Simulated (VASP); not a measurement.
# Os (P6_3/mmc) in VASP: notebook

Runs on Os. Level: PBE. Tasks: single point.

All numbers are computed with VASP 6.6.1; they aren't measurements. Logs are shortened: lines on timing, memory, paths and dates and some standing lists are left out, and cuts for length are marked.

### Step 1. The cell of the first run

It takes space group P6_3/mmc (No. 194, hexagonal). The conventional cell has a = 2.515 Å, b = 2.515 Å, c = 3.974 Å, α = 90.00°, β = 90.00°, γ = 120.00°. Os (site symmetry -6m2) has 12 Os at 2.46 to 2.52 Å within 3.2 Å.

### Step 2. Single point, PBE (strain -0.080 along x and y, -0.080 along z)

Input file INCAR:

```
SYSTEM = Os
PREC     = Accurate       ! precision mode
ENCUT    = 520            ! plane-wave cutoff, eV
EDIFF    = 1E-6           ! SCF threshold, eV
ISMEAR   = 0              ! smearing method
SIGMA    = 0.15           ! smearing width, eV
LREAL    = .False.        ! projectors in reciprocal space
LASPH    = .True.         ! aspherical terms in the spheres
NELM     = 80             ! most SCF steps
ALGO     = Fast           ! electronic algorithm
ISIF     = 2              ! what is computed and relaxed
LWAVE    = .False.        ! write WAVECAR
LCHARG   = .False.        ! write CHGCAR
GGA      = PE             ! functional
NBANDS   = 15             ! bands
```

Input file KPOINTS:

```
regular mesh
0
Gamma
  18 18 12
  0 0 0
```

Input file POSCAR:

```
Os
1.0
    2.5153719775      0.0000000000      0.0000000000
   -1.2576859888      2.1783760324      0.0000000000
    0.0000000000      0.0000000000      3.9741240000
Os
2
Direct
    0.3333333333      0.6666666667      0.2500000000
    0.6666666667      0.3333333333      0.7500000000
```

Potentials or basis: VASP PAW PBE potentials, release 64 (Os).

The run is started by

```sh
> cat potpaw_PBE.64/Os/POTCAR > POTCAR
> mpirun -np 1 vasp_std > vasp.out
```

OUTCAR:

```text
SYSTEM = Os
   PREC = Accurate
   ENCUT = 520
   EDIFF = 1E-6
   ISMEAR = 0
   LREAL = .False.
   LASPH = .True.
   NELM = 80
   ISIF = 2
   GGA = PE

 ion  position               nearest neighbor table
   1  0.333  0.667  0.250-   2 2.46   2 2.46   2 2.46   2 2.46   2 2.46   2 2.46
   2  0.667  0.333  0.750-   1 2.46   1 2.46   1 2.46   1 2.46   1 2.46   1 2.46

  LATTYP: Found a hexagonal cell.
 ALAT       =     2.5153719775
 C/A-ratio  =     1.5799349104

  Lattice vectors:

 A1 = (   2.5153719775,   0.0000000000,   0.0000000000)
 A2 = (  -1.2576859888,   2.1783760324,   0.0000000000)
 A3 = (   0.0000000000,   0.0000000000,   3.9741240000)

Analysis of symmetry for initial positions (statically):
=====================================================================
 Subroutine PRICEL returns:
 Original cell was already a primitive cell.

 Routine SETGRP: Setting up the symmetry group for a
 hexagonal supercell.

 Subroutine GETGRP returns: Found 24 space group operations
 (whereof 12 operations were pure point group operations)
 out of a pool of 24 trial point group operations.

The static configuration has the point symmetry D_3d.
 The point group associated with its full space group is D_6h.

Analysis of symmetry for dynamics (positions and initial velocities):
=====================================================================
 Subroutine PRICEL returns:
 Original cell was already a primitive cell.

 Routine SETGRP: Setting up the symmetry group for a
 hexagonal supercell.

 Subroutine GETGRP returns: Found 24 space group operations
 (whereof 12 operations were pure point group operations)
 out of a pool of 24 trial point group operations.

The dynamic configuration has the point symmetry D_3d.
 The point group associated with its full space group is D_6h.

 Subroutine INISYM returns: Found 24 space group operations
 (whereof 12 operations are pure point group operations),
 and found     1 'primitive' translations

----------------------------------------------------------------------------------------

                                     Primitive cell

  volume of cell :      21.7759

  direct lattice vectors                    reciprocal lattice vectors
     2.515371978  0.000000000  0.000000000     0.397555514  0.229528783  0.000000000
    -1.257685989  2.178376032  0.000000000     0.000000000  0.459057566  0.000000000
     0.000000000  0.000000000  3.974124000     0.000000000  0.000000000  0.251627780

  length of vectors
     2.515371978  2.515371977  3.974124000     0.459057566  0.459057566  0.251627780

  position of ions in fractional coordinates (direct lattice)
     0.333333333  0.666666667  0.250000000
     0.666666667  0.333333333  0.750000000

  ion indices of the primitive-cell ions
   primitive index   ion index
                 1           1
                 2           2

----------------------------------------------------------------------------------------

 KPOINTS: regular mesh

Automatic generation of k-mesh.
 Grid dimensions read from file:
 generate k-points for:   18   18   12

 Generating k-lattice:

  Cartesian coordinates                     Fractional coordinates (reciprocal lattice)
     0.022086417  0.012751599  0.000000000     0.055555556  0.000000000  0.000000000
     0.000000000  0.025503198  0.000000000     0.000000000  0.055555556  0.000000000
     0.000000000  0.000000000  0.020968982     0.000000000  0.000000000  0.083333333

  Length of vectors
     0.025503198  0.025503198  0.020968982

  Shift w.r.t. Gamma in fractional coordinates (k-lattice)
     0.000000000  0.000000000  0.000000000

 Subroutine IBZKPT returns following result:
 ===========================================

 Found    259 irreducible k-points:

 Following reciprocal coordinates:
            Coordinates               Weight
  0.000000  0.000000  0.000000      1.000000
  0.055556  0.000000  0.000000      6.000000
  0.111111  0.000000  0.000000      6.000000
  0.166667  0.000000  0.000000      6.000000
  0.222222 -0.000000  0.000000      6.000000
  0.277778 -0.000000  0.000000      6.000000
[... 16 lines left out ...]
  0.333333  0.111111  0.000000     12.000000
  0.388889  0.111111  0.000000     12.000000
 [... further k-points ...]
   k-points           NKPTS =    259   k-points in BZ     NKDIM =    259   number of bands    NBANDS=     15
   number of dos      NEDOS =    301   number of ions     NIONS =      2
   total plane-waves  NPLWV =  12000
   dimension x,y,z NGX =    20 NGY =   20 NGZ =   30
   dimension x,y,z NGXF=    40 NGYF=   40 NGZF=   60
   ions per type =               2
   NGX,Y,Z   is equivalent  to a cutoff of  13.22, 13.22, 12.55 a.u.
   NGXF,Y,Z  is equivalent  to a cutoff of  26.44, 26.44, 25.10 a.u.
 SYSTEM =  Os
   PREC   = accura    normal or accurate (medium, high low for compatibility)
   ISTART =      0    job   : 0-new  1-cont  2-samecut
   ICHARG =      2    charge: 1-file 2-atom 10-const
   ISPIN  =      1    spin polarized calculation?
   LNONCOLLINEAR =      F non collinear calculations
   LSORBIT =      F    spin-orbit coupling
   LASPH  =      T    aspherical Exc in radial PAW
   ENCUT  =  520.0 eV  38.22 Ry    6.18 a.u.   4.68  4.68  7.39*2*pi/ulx,y,z
   NELM   =     80;   NELMIN=  2; NELMDL= -5     # of ELM steps
   EDIFF  = 0.1E-05   stopping-criterion for ELM
   LREAL  =      F    real-space projection
   EDIFFG = 0.1E-04   stopping-criterion for IOM
   NSW    =      0    number of steps for IOM
   IBRION =     -1    ionic relax: 0-MD 1-quasi-New 2-CG
   NFREE  =      0    steps in history (QN), initial steepest desc. (CG)
   ISIF   =      2    stress and relaxation
   ISYM   =      2    0-nonsym 1-usesym 2-fastsym
   POTIM  = 0.5000    time-step for ionic-motion
   TEBEG  =    0.0;   TEEND  =   0.0 temperature during run
   PSTRESS=    0.0 pullay stress
   NELECT =      16.0000    total number of electrons
   NUPDOWN=      -1.0000    fix difference up-down
   EMIN   =  10.00;   EMAX   =-10.00  energy-range for DOS
   EFERMI =   0.00;   METHOD = LEGACY
   ISMEAR =     0;   SIGMA  =   0.15  broadening in eV -4-tet -1-fermi 0-gaus
   EFERMI_NEDOS =   21; number of points for ismear=-14 and -15
   IALGO  =     68    algorithm
   IMIX   =      4    mixing-type and parameters
     AMIX     =   0.40;   BMIX     =  1.00
     AMIX_MAG =   1.60;   BMIX_MAG =  1.00
  volume/ion in A,a.u.               =      10.89        73.48
  Fermi-wavevector in a.u.,A,eV,Ry     =   1.477257  2.791611 29.691826  2.182288
  Thomas-Fermi vector in A             =   2.591683
   LORBIT       =      0    0 simple, 1 ext, 2 COOP (PROOUT), +10 PAW based schemes
   GGA     = PE    functional components
   LHFCALC =     F    Hartree Fock is set to
   AEXX    =    0.0000 exact exchange contribution
   IVDW    =     0    specifies the selected vdW correction
   LEPSILON=     F    determine dielectric tensor
   LRPA    =     F    only Hartree local field effects (RPA)
 non-spin polarized calculation
 RMM-DIIS sequential band-by-band and
 Gauss-broadening in eV      SIGMA  =   0.15
  energy-cutoff  :      520.00
  volume of cell :       21.78
 maximum number of plane-waves:       601
 NGX is ok and might be reduce to    20
   NGX =  9   NGY =  9   NGZ = 15

 number of electron      16.0000001 magnetization

 Free energy of the ion-electron system (eV)
  ---------------------------------------------------
  ext. energy  EPLUGINS =         0.00000000
  ---------------------------------------------------
  free energy    TOTEN  =       -19.06088562 eV

  energy without entropy =      -19.05029251  energy(sigma->0) =      -19.05558907

 E-fermi :  13.7799     XC(G=0): -15.5407

 val. band max:       13.7538419396   @ k =   0.4444   0.0556   0.3333
 cond. band min:      13.7863633428   @ k =   0.0000   0.0000   0.0833
 fundamental gap:      0.0325214032
 Fermi energy:        13.7799460100

 k-point     1 :       0.0000    0.0000    0.0000
  band No.  band energies     occupation
      1       0.4623      2.00000
      2       3.2091      2.00000
      3       9.2835      2.00000
      4       9.2835      2.00000
      5       9.6980      2.00000
      6      10.5573      2.00000
      7      10.5573      2.00000
      8      11.5083      2.00000
      9      11.5083      2.00000
     10      14.1334      0.00086
     11      16.1473      0.00000
     12      16.1473      0.00000
     13      26.0075      0.00000
     14      27.4286      0.00000
     15      30.5692      0.00000

 k-point     2 :       0.0556    0.0000    0.0000
  band No.  band energies     occupation
      1       0.6335      2.00000
      2       3.3636      2.00000
      3       8.8741      2.00000
      4       9.4398      2.00000
      5      10.0516      2.00000
      6      10.4421      2.00000
      7      10.7065      2.00000
      8      11.2789      2.00000
      9      11.3683      2.00000
     10      13.2523      2.00000
     11      16.2600      0.00000
     12      17.2737      0.00000
     13      26.0797      0.00000
     14      27.8172      0.00000
     15      30.8029      0.00000

 k-point     3 :       0.1111    0.0000    0.0000
  band No.  band energies     occupation
      1       1.1268      2.00000
      2       3.7897      2.00000
      3       8.2643      2.00000
      4       9.9032      2.00000
      5      10.1032      2.00000
      6      10.4541      2.00000
      7      10.6136      2.00000
      8      11.0032      2.00000
      9      11.1477      2.00000
     10      12.2955      2.00000
     11      16.5440      0.00000
     12      19.1177      0.00000
     13      26.1875      0.00000
     14      28.9168      0.00000
     15      31.4202      0.00000
[... 343 lines left out ...]
 k-point    23 :       0.3333    0.1111    0.0000
  band No.  band energies     occupation
      1       4.3794      2.00000
      2       4.9594      2.00000
      3       5.1014      2.00000
      4       8.6282      2.00000
      5       8.6942      2.00000
      6      10.4803      2.00000
      7      10.6745      2.00000
      8      14.8946      0.00000
      9      16.0569      0.00000
     10      17.5032      0.00000
     11      18.1341      0.00000
     12      25.2042      0.00000
     13      25.7381      0.00000
     14      27.7526      0.00000
     15      28.6919      0.00000

 k-point    24 :       0.3889    0.1111    0.0000
  band No.  band energies     occupation
      1       4.1509      2.00000
      2       4.7107      2.00000
      3       5.0157      2.00000
      4       8.5570      2.00000
      5       9.4325      2.00000
      6      10.2417      2.00000
      7      11.1418      2.00000
      8      16.1294      0.00000
      9      16.7694      0.00000
     10      17.5532      0.00000
     11      19.5745      0.00000
     12      23.4327      0.00000
     13      25.8012      0.00000
     14      26.3677      0.00000
     15      28.6269      0.00000

 [... further k-points ...]

------------------------ aborting loop because EDIFF is reached ----------------------------------------

  FORCE on cell =-STRESS in cart. coord.  units (eV):
  Direction    XX          YY          ZZ          XY          YZ          ZX
  --------------------------------------------------------------------------------------
  -------------------------------------------------------------------------------------
  Total       28.0927562     28.0927562     29.8526049     -0.0000000     -0.0000000      0.0000000
  in kB     2066.9427658   2066.9427656   2196.4247699     -0.0000000     -0.0000000      0.0000000
  external PRESSURE =    2110.1034337 kB  Pullay stress =       0.0000000 kB

 VOLUME and BASIS-vectors are now :
 -----------------------------------------------------------------------------
  energy-cutoff  :      520.00
  volume of cell :       21.78
      direct lattice vectors                 reciprocal lattice vectors
     2.515371978  0.000000000  0.000000000     0.397555514  0.229528783  0.000000000
    -1.257685989  2.178376032  0.000000000     0.000000000  0.459057566  0.000000000
     0.000000000  0.000000000  3.974124000     0.000000000  0.000000000  0.251627780

 POSITION                                       TOTAL-FORCE (eV/Angst)
 -----------------------------------------------------------------------------------
     -0.00000      1.45225      0.99353         0.000000     -0.000000      0.000000
      1.25769      0.72613      2.98059        -0.000000      0.000000      0.000000
 -----------------------------------------------------------------------------------
    total drift:                                0.000000     -0.000000     -0.000000

  FREE ENERGIE OF THE ION-ELECTRON SYSTEM (eV)
  ---------------------------------------------------
  free  energy   TOTEN  =       -19.0608856196 eV

  energy  without entropy=      -19.0502925141  energy(sigma->0) =      -19.05558907
```

Wall time 2.2 min (1 thread of AMD EPYC 7R13, shared host); peak memory 0.16 GiB.

Results:

```yaml
Free_energy: -19.0609 eV
Pressure: 211.0 GPa
Band_gap_on_the_k_mesh: zero (bands 8 and 9 overlap by 5.86 eV)
```

Stress tensor (GPa, compression positive):
```
206.69   0.00   0.00
  0.00 206.69   0.00
  0.00   0.00 219.64
```

Caveat: the cell differs from its parent crystal (strain -0.080 along x and y, -0.080 along z); the stress differs along the axes, from 207 to 220 GPa; spin-orbit coupling is left out, which moves the levels of the heavy elements.

### Step 3. Single point, PBE (strain -0.080 along x and y, -0.040 along z)

Input file INCAR:

```
PREC = Accurate ; ENCUT = 520
EDIFF = 1E-7 ; ISMEAR = 0
SIGMA = 0.15 ; LREAL = F
LASPH = T ; NELM = 80
ALGO = Fast ; ISIF = 2
LWAVE = F ; LCHARG = F
GGA = PE ; NBANDS = 15
```

Input file KPOINTS:

```
regular mesh
0
Gamma
  18 18 12
```

Edit POSCAR of step 2 so:

```diff
@@ -4,3 +4,3 @@
    -1.2576859888      2.1783760324      0.0000000000
-    0.0000000000      0.0000000000      3.9741240000
+    0.0000000000      0.0000000000      4.1469120000
 Os
```

Potentials or basis: VASP PAW PBE potentials, release 64 (Os).

The run is started by

```sh
> cat potpaw_PBE.64/Os/POTCAR > POTCAR
> mpirun -np 1 vasp_std > vasp.out
```

Wall time 3.2 min (1 thread of AMD EPYC 7R13, shared host); peak memory 0.17 GiB.

The run converged. Its results:

| Item | Value |
| --- | --- |
| Free energy | -20.0886 eV |
| Pressure | 160.8 GPa |
| Band gap on the k mesh | zero (bands 8 and 9 overlap by 5.57 eV) |

Stress tensor (GPa, compression positive):
```
175.31   0.00   0.00
  0.00 175.31   0.00
  0.00   0.00 131.72
```

Levels at points of the mesh, in eV from the Fermi level:
| k point | band 6 | band 7 | band 8 | band 9 | band 10 | band 11 |
| --- | --- | --- | --- | --- | --- | --- |
| (0.00, 0.00, 0.00) | -3.10 | -3.10 | -1.60 | -1.60 | -0.35 | 2.31 |
| (0.50, 0.00, 0.00) | -3.19 | -2.80 | 3.37 | 3.54 | 4.02 | 6.18 |
| (0.00, 0.00, 0.50) | -4.23 | -4.23 | -4.23 | 1.26 | 1.26 | 1.26 |
| (0.50, 0.00, 0.50) | -1.43 | -0.03 | -0.03 | 3.74 | 3.74 | 4.45 |

Caveat: the cell differs from its parent crystal (strain -0.080 along x and y, -0.040 along z); the stress differs along the axes, from 132 to 175 GPa; spin-orbit coupling is left out, which moves the levels of the heavy elements.

### Step 4. Single point, PBE (strain -0.080 along x and y, +0.000 along z)

Input file INCAR:

```
  PREC = Accurate
  ENCUT = 520
  EDIFF = 1E-6
  ISMEAR = 0
  SIGMA = 0.15
  LREAL = F
  LASPH = T
  NELM = 60
  ALGO = Fast
  ISIF = 2
  LWAVE = F
  LCHARG = F
  GGA = PE
  NBANDS = 15
```

KPOINTS is that of step 3.

Edit POSCAR of step 3 so:

```diff
@@ -4,3 +4,3 @@
    -1.2576859888      2.1783760324      0.0000000000
-    0.0000000000      0.0000000000      4.1469120000
+    0.0000000000      0.0000000000      4.3197000000
 Os
```

The run is started by

```sh
> cat potpaw_PBE.64/Os/POTCAR > POTCAR
> mpirun -np 1 vasp_std > vasp.out
```

It took 2.9 min on 1 thread of AMD EPYC 7R13, shared host; peak memory 0.17 GiB.

It converged, with:

- Free energy: -20.6633 eV
- Pressure: 122.5 GPa
- Band gap on the k mesh: zero (bands 8 and 9 overlap by 4.95 eV)

Stress tensor (GPa, compression positive):
```
150.98   0.00   0.00
  0.00 150.98   0.00
  0.00   0.00  65.67
```

Levels at points of the mesh, in eV from the Fermi level:
| k point | band 6 | band 7 | band 8 | band 9 | band 10 | band 11 |
| --- | --- | --- | --- | --- | --- | --- |
| (0.00, 0.00, 0.00) | -3.01 | -3.01 | -1.03 | -1.03 | -0.93 | 2.24 |
| (0.50, 0.00, 0.00) | -2.97 | -2.94 | 3.01 | 3.59 | 4.07 | 5.86 |
| (0.00, 0.00, 0.50) | -3.83 | -3.83 | -3.83 | 1.22 | 1.22 | 1.22 |
| (0.50, 0.00, 0.50) | -1.12 | -0.06 | -0.06 | 3.86 | 3.86 | 4.12 |

Caveat: the cell differs from its parent crystal (strain -0.080 along x and y, +0.000 along z); the stress differs along the axes, from 66 to 151 GPa; spin-orbit coupling is left out, which moves the levels of the heavy elements.

### Step 5. Single point, PBE (strain -0.040 along x and y, -0.080 along z)

Input file INCAR:

```
ALGO = Fast
EDIFF = 1E-7
ENCUT = 520
GGA = PE
ISIF = 2
ISMEAR = 0
LASPH = True
LCHARG = False
LREAL = False
LWAVE = False
NBANDS = 15
NELM = 80
PREC = Accurate
SIGMA = 0.15
```

Input file KPOINTS:

```
k-points
0
Gamma
  18 18 12
```

Input file POSCAR:

```
Os
1.0
    2.6247359765      0.0000000000      0.0000000000
   -1.3123679883      2.2730880339      0.0000000000
    0.0000000000      0.0000000000      3.9741240000
Os
2
Direct
    0.3333333333      0.6666666667      0.2500000000
    0.6666666667      0.3333333333      0.7500000000
```

The run is started by

```sh
> cat potpaw_PBE.64/Os/POTCAR > POTCAR
> mpirun -np 1 vasp_std > vasp.out
```

It took 3.6 min on 1 thread of AMD EPYC 7R13, shared host; peak memory 0.17 GiB.

Results (log left out):

```yaml
Free_energy: -20.8915 eV
Pressure: 121.1 GPa
Band_gap_on_the_k_mesh: zero (bands 8 and 9 overlap by 5.15 eV)
```

Stress tensor (GPa, compression positive):
```
104.46   0.00   0.00
  0.00 104.46   0.00
  0.00   0.00 154.31
```

Levels at points of the mesh, in eV from the Fermi level:
```
           k point  band 6  band 7  band 8  band 9  band 10  band 11
(0.00, 0.00, 0.00)   -2.79   -2.79   -2.51   -2.51     0.73     2.06
(0.50, 0.00, 0.00)   -2.76   -1.96    2.23    3.14     3.90     5.48
(0.00, 0.00, 0.50)   -4.45   -4.12   -4.12    1.25     1.25     1.25
(0.50, 0.00, 0.50)   -1.82   -0.15   -0.15    2.79     2.79     4.09
```

Caveat: the cell differs from its parent crystal (strain -0.040 along x and y, -0.080 along z); the stress differs along the axes, from 104 to 154 GPa; spin-orbit coupling is left out, which moves the levels of the heavy elements.

### Step 6. The runs side by side

```csv
cell,further INCAR settings,gap on the mesh (eV),pressure (GPa)
"a = 2.515, b = 2.515, c = 3.974 Å, angles 90.0, 90.0, 120.0°, 2 atoms",ALGO = Fast; EDIFF = 1e-06; NBANDS = 15,none,211.0
"a = 2.515, b = 2.515, c = 4.147 Å, angles 90.0, 90.0, 120.0°, 2 atoms",ALGO = Fast; EDIFF = 1e-07; NBANDS = 15,none,160.8
"a = 2.515, b = 2.515, c = 4.320 Å, angles 90.0, 90.0, 120.0°, 2 atoms",ALGO = Fast; EDIFF = 1e-06; NBANDS = 15,none,122.5
"a = 2.625, b = 2.625, c = 3.974 Å, angles 90.0, 90.0, 120.0°, 2 atoms",ALGO = Fast; EDIFF = 1e-07; NBANDS = 15,none,121.1
```

Alike in all rows: task single point; level PBE; potentials or basis VASP PAW PBE potentials, release 64 (Os); no spin polarisation; k mesh 18 × 18 × 12; cutoff (eV) 520; smearing gaussian 0.15 eV.

Caveats: spin-orbit coupling is left out, which moves the levels of the heavy elements; the stress differs along the axes, from 207 to 220 GPa (at least some runs); the stress differs along the axes, from 132 to 175 GPa (at least some runs); the stress differs along the axes, from 66 to 151 GPa (at least some runs); the stress differs along the axes, from 104 to 154 GPa (at least some runs).

Absolute energies hang on the potentials; compare differences alone.

The gap in the log of VASP goes by the Fermi energy; the results here count the filled bands.